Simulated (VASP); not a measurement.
ZnO: single point with PBE+D3(BJ)

ZnO, a slab with vacuum:

```
Zn O
1.0
     3.40200    0.00000    0.00000
    -1.70100    2.94622    0.00000
     0.00000    0.00000   28.00000
Zn O
1 1
Cartesian
  0.0000 1.9641 14.3570
  1.7010 0.9821 13.6430
```

```json
{"Program": "VASP 6.6.1", "Task": "single point", "Functional": "PBE", "Dispersion": "D3(BJ)", "Potentials or basis": "VASP PAW PBE potentials, release 64 (Zn, O)", "Cutoff": "520 eV", "k mesh": "9 × 9 × 1", "Occupations": "gaussian, width 0.02 eV", "Spin": "no spin polarisation", "Dipole correction": "yes", "Further INCAR settings": "ALGO = Normal; EDIFF = 1e-06; NBANDS = 16; NELMDL = -8"}
```

```
Largest force              : 2.843 eV/Å
Band gap on the k mesh     : 1.17 eV
Dispersion energy per atom : -0.074 eV
```

Forces in eV/Å, atoms in the order of the input:
```
Zn   0.000  0.000 -2.843
O    0.000  0.000  2.843
```

Levels at points of the mesh, in eV from the valence-band top:
```tsv
k point	band 7	band 8	band 9	band 10	band 11	band 12
(0.00, 0.00, 0.00)	-2.36	0.00	0.00	1.17	3.82	4.38
```

It took 88 s on 1 thread of Intel Xeon 8481C (shared host), peak memory 0.41 GiB.
